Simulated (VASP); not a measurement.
Nb2Sb3F, 6 atoms in the cell. Symmetry: P6/mmm, No. 191, hexagonal system. Conventional cell: a = 6.132 Å, b = 6.132 Å, c = 4.044 Å, α = 90.00°, β = 90.00°, γ = 120.00°. Within 3.6 Å of Nb (site symmetry -6m2) lie 6 Sb at 2.69 Å and 3 Nb at 3.54 Å and 3 F at 3.54 Å. Sb (site symmetry mmm) has 4 Nb at 2.69 Å and 4 Sb at 3.07 Å within 3.5 Å. Within 4.7 Å of F (site symmetry 6/mmm) lie 6 Nb at 3.54 Å and 12 Sb at 3.67 Å and 2 F at 4.04 Å. The cell was generated, and may not be a known phase.

```yaml
Program: VASP 6.6.1
Task: relaxation of cell and atoms
Functional: PBE
Potentials_or_basis: VASP PAW PBE potentials, release 64 (Nb_sv, Sb, F)
Cutoff: 600 eV
k_mesh: 2 × 2 × 3
Occupations: gaussian, width 0.15 eV
Spin: no spin polarisation
Dipole_correction: no
Further_INCAR_settings: ALGO = Normal; EDIFF = 1e-07; IBRION = 2; EDIFFG = -0.08; NSW = 36; ISIF = 3
```

Potentials or basis: VASP PAW PBE potentials, release 64 (Nb_sv, Sb, F).

The run is started by

```console
$ cat potpaw_PBE.64/Nb_sv/POTCAR potpaw_PBE.64/Sb/POTCAR potpaw_PBE.64/F/POTCAR > POTCAR
$ mpirun -np 1 vasp_std > vasp.out
```

Hardware: 1 thread of Intel Xeon 8481C (shared host).

Q: How long does it take, and how much memory?

A: Wall time 5.5 min on 1 thread of Intel Xeon 8481C, with other jobs on the host, peak memory 0.29 GiB. Counts: scf iterations 96, k points 4, ion steps 7.
